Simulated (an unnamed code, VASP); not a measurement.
## One calculation of Ti4Bi2Te, two programs

```
Ti Bi Te
1.0
     5.73079    0.00000    0.00000
    -2.86540    4.96301    0.00000
     0.00000    0.00000    5.19757
Ti Bi Te
4 2 1
Direct
  0.50000 0.00000 0.50000
  0.00000 0.50000 0.50000
  0.50000 0.50000 0.50000
  0.00000 0.00000 0.00000
  0.33333 0.66667 0.00038
  0.66667 0.33333 0.99962
  0.00000 0.00000 0.50000
```

Alike in both runs: functional PBE; k mesh 3 × 3 × 3; occupations gaussian, width 0.2 eV; no spin polarisation.

The unnamed code relaxed the structure, and its values are those at the end. VASP's run is a single point on that final structure, the one shown.

```csv
,VASP,unnamed code
version,VASP 6.6.1,unnamed code
potentials or method,"VASP PAW PBE potentials, release 64 (Ti_sv, Bi_d, Te)","scalar-relativistic, plane waves, PAW"
plane-wave cutoff (eV),550,420
valence electrons in the cell,84,94
```

```csv
,VASP,unnamed code,unnamed code less VASP
gap on the k mesh at the Fermi level (eV),none,none,-
pressure (GPa),-0.3,-0.3,+0.01
rms of the force components (eV/Å),0.004,0.004,0.0000
```

A gap of «none» marks a metal or a gap that the smearing closes. VASP's potentials hold 84 valence electrons a cell and the unnamed code's 94, so a difference there can come from the potentials and not from the codes.

The k mesh is coarse, so the values compare programs but aren't converged. Spin-orbit coupling is off throughout.

How long it took:

- unnamed code: 118 s of wall time on 1 thread of an Intel Xeon at 2.5 GHz (Skylake/Cascade Lake), started by `dft run input.yaml --threads 1 --pin off --max-ram 2560MiB --backend cpu --events-out ev --progress --plain --runs-dir out`.

Each time is that of a single run on a shared host, so it is rough. The unnamed code's time covers its whole relaxation, of 8 steps. The unnamed code was a development build. These times show the scale of the cost.
